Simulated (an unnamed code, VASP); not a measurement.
# Two plane-wave programs on MnSb

The input POSCAR:

```
MnSb
1.0
    0.0000000000      3.1002856324      3.1002856324
    3.1002856324      0.0000000000      3.1002856324
    3.1002856324      3.1002856324      0.0000000000
Mn Sb
1 1
Direct
    0.0000000000      0.0000000000      0.0000000000
    0.2500000000      0.2500000000      0.2500000000
```

File INCAR.step1:

```
  ALGO = Normal
  EDIFF = 1E-4
  ENCUT = 520
  GGA = PE
  ISMEAR = 0
  ISPIN = 2
  LASPH = True
  LCHARG = False
  LDAU = True
  LDAUJ = 0 0
  LDAUL = 2 -1
  LDAUTYPE = 2
  LDAUU = 4 0
  LMAXMIX = 4
  LREAL = False
  LWAVE = True
  MAGMOM = 3.5 0
  NBANDS = 20
  NELM = 150
  PREC = Accurate
  SIGMA = 0.05
```

Contents of INCAR.step2:

```
  ALGO = Normal
  EDIFF = 1E-6
  ENCUT = 520
  ISIF = 2
  ISMEAR = 0
  ISPIN = 2
  ISTART = 1
  LASPH = True
  LCHARG = False
  LDAU = True
  LDAUJ = 0 0
  LDAUL = 2 -1
  LDAUPRINT = 1
  LDAUTYPE = 2
  LDAUU = 4 0
  LMAXMIX = 4
  LMIXTAU = True
  LORBIT = 11
  LREAL = False
  LWAVE = False
  MAGMOM = 3.5 0
  METAGGA = R2SCAN
  NBANDS = 20
  NELM = 150
  PREC = Accurate
  SIGMA = 0.05
```

The input KPOINTS:

```
k-points
0
Gamma
  10 10 10
```

Input for the unnamed code:

```yaml
crystal:
  lattice:
    - [0.0, 3.1002856324, 3.1002856324]
    - [3.1002856324, 0.0, 3.1002856324]
    - [3.1002856324, 3.1002856324, 0.0]
  atoms:
    - { symbol: Mn, position: [0.0, 0.0, 0.0], spin: 3.5 }
    - { symbol: Sb, position: [0.25, 0.25, 0.25] }
basis:
  ecutwfc: 500
  ecutrho_ratio: 4
kpoints:
  mp_grid: { grid: [10, 10, 10] }
hamiltonian:
  xc: r2scan
  hubbard: { sites: [{ species: Mn, l: d, u_eff: 4.0 }], double_counting: fll }
scf:
  occupations: { method: gaussian, width: 0.05 }
output:
  forces: true
  stress: true
magnetization:
  spin_polarized: true
```

Alike in both runs: task single point; functional r2SCAN; k mesh 10 × 10 × 10; occupations gaussian, width 0.05 eV; collinear spin; Hubbard terms Mn d U = 4.0 eV.

|  | VASP | unnamed code |
| --- | --- | --- |
| version | VASP 6.6.1 | unnamed code |
| potentials or method | VASP PAW PBE potentials, release 64 (Mn_pv, Sb) | scalar-relativistic, plane waves, PAW |
| plane-wave cutoff (eV) | 520 | 500 |
| valence electrons in the cell | 18 | 30 |

```tsv
	VASP	unnamed code	unnamed code less VASP
pressure (GPa)	3.9	3.8	-0.03
net moment per atom (μB)	2.00	2.00	0.000
size of the moment on the site where the two differ most (μB)	0.40	0.35	-0.052
```

VASP's potentials were made for PBE, not for r2SCAN. Site moments also hang on the region over which each program counts them. The programs project onto different local orbitals, so the same U acts differently, and such runs can settle in different states. VASP's potentials hold 18 valence electrons a cell and the unnamed code's 30, so a difference there can come from the potentials and not from the codes. The unnamed code's warnings: filled band counts differ across k points, stability check not made.

Spin-orbit coupling is off throughout.

Run times:

|  | unnamed code | VASP |
| --- | --- | --- |
| wall time | 23 s | not given |
| run on | 2 threads | 1 core |
| processor | Arm Neoverse V2 | Intel Xeon 6975P-C (Granite Rapids) |
| launch command | `dft run input.yaml --threads 2 --pin off --max-ram 2662MiB --backend cpu --events-out ev --progress --plain --runs-dir out` | `mpirun -np 1 vasp_std > vasp.out` |

Each time is that of a single run on a shared host, so it is rough. A run may also have computed things that aren't shown. The unnamed code was a development build.
